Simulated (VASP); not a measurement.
Here is a VASP 6.6.1 calculation.

Contents of INCAR:

```
PREC = Accurate
ENCUT = 450
EDIFF = 1E-7
ISMEAR = 0
SIGMA = 0.05
LREAL = F
LASPH = T
NELM = 200
ALGO = Normal
ISIF = 2
LWAVE = F
LCHARG = F
ISPIN = 2
MAGMOM = 0 0 1
LORBIT = 11
LDIPOL = T
IDIPOL = 3
DIPOL = 0.5 0.5 0.267
GGA = PE
IVDW = 12
IBRION = 2
NSW = 36
EDIFFG = -0.025
GGA_COMPAT = F
NELMIN = 4
NELMDL = -8
```

File KPOINTS:

```
Automatic mesh
0
Gamma
  6 6 1
```

The input POSCAR:

```
GaSbH
1.0
    4.3491655765      0.0000000000      0.0000000000
   -2.1745827882      3.7664878745      0.0000000000
    0.0000000000      0.0000000000     16.2051451955
Ga Sb H
1 1 1
Selective dynamics
Direct
    0.3333333333      0.6666666667      0.2903488453  F F F
    0.6666666667      0.3333333333      0.2468351842  F F F
    0.7777777778      0.8888888889      0.2630987853  F F T
```

Potentials or basis: VASP PAW PBE potentials, release 64 (Ga_d, Sb, H).

Launch:

```sh
$ cat potpaw_PBE.64/Ga_d/POTCAR potpaw_PBE.64/Sb/POTCAR potpaw_PBE.64/H/POTCAR > POTCAR
$ mpirun -np 1 vasp_std > vasp.out
```

Problem. Estimate the dispersion energy per atom.

Solution. -0.121 eV.

Problem. What does it give for the energy gained by relaxing?

Solution. 68.2 meV/atom.

Problem. What does it give for the net moment?

Solution. 0.00 μB per cell.

The path:
| step | energy change (eV) | largest force on free atoms (eV/Å) | pressure (GPa) |
| --- | --- | --- | --- |
| 1 | 0.0000 | 0.2360 | 1.15 |
| 2 | -0.0027 | 0.2357 | 1.15 |
| 3 | -0.0107 | 0.2328 | 1.14 |
| 4 | -0.0262 | 0.2213 | 1.11 |
| 5 | -0.0558 | 0.2219 | 1.02 |
| 6 | -0.1240 | 0.2556 | 0.80 |
| 7 | -0.1982 | 0.1404 | 0.34 |
| 8 | -0.1993 | 0.1059 | 0.53 |
| 9 | -0.2047 | 0.0179 | 0.46 |

The PBE+D3(BJ) relaxation behind this (3 atoms in its input) needed 17 min (wall time) on one MPI rank of Intel Xeon 8259CL. The host was shared with other jobs, which can slow a run.
